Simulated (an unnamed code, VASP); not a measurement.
# Bi: VASP beside the unnamed code

```xyz
1
Lattice="3.3103 0.0000 0.0000 0.0000 3.3103 0.0000 0.0000 0.0000 3.3103" Properties=species:S:1:pos:R:3 pbc="T T T"
Bi    0.0000    0.0000    0.0000
```

Alike in both runs: functional PBE; k mesh 13 × 13 × 13; occupations fermi-dirac, width 0.05 eV; non-collinear spin, spin-orbit coupling.

The unnamed code relaxed the structure, and its values are those at the end. VASP's run is a single point on that final structure, the one shown.

```csv
,VASP,unnamed code
version,VASP 6.6.1,unnamed code
potentials or method,"VASP PAW PBE potentials, release 64 (Bi_d), cutoff 520 eV",all-electron LAPW
```

VASP gave:

| Quantity | Value |
| --- | --- |
| pressure (GPa) | -0.3 |

Problem. Estimate the unnamed code's values.

Solution. Pressure (GPa): 0.0.

The unnamed code ran all-electron here, and VASP with PAW potentials.

Time and hardware:

|  | VASP | unnamed code |
| --- | --- | --- |
| wall time | not given | 70 s |
| run on | 1 core | 2 threads |
| processor | Intel Xeon Platinum 8259CL (Skylake/Cascade Lake) | Arm Neoverse V1 |
| launch command | `mpirun -np 1 vasp_ncl > vasp.out` | `dft run input.yaml --threads 2 --pin off --max-ram 6144MiB --backend cpu --events-out ev --progress --plain --runs-dir out` |

Each time is that of a single run on a host shared with other jobs, which can slow it. The unnamed code's time covers its whole relaxation, of 2 steps. The unnamed code was a development build.
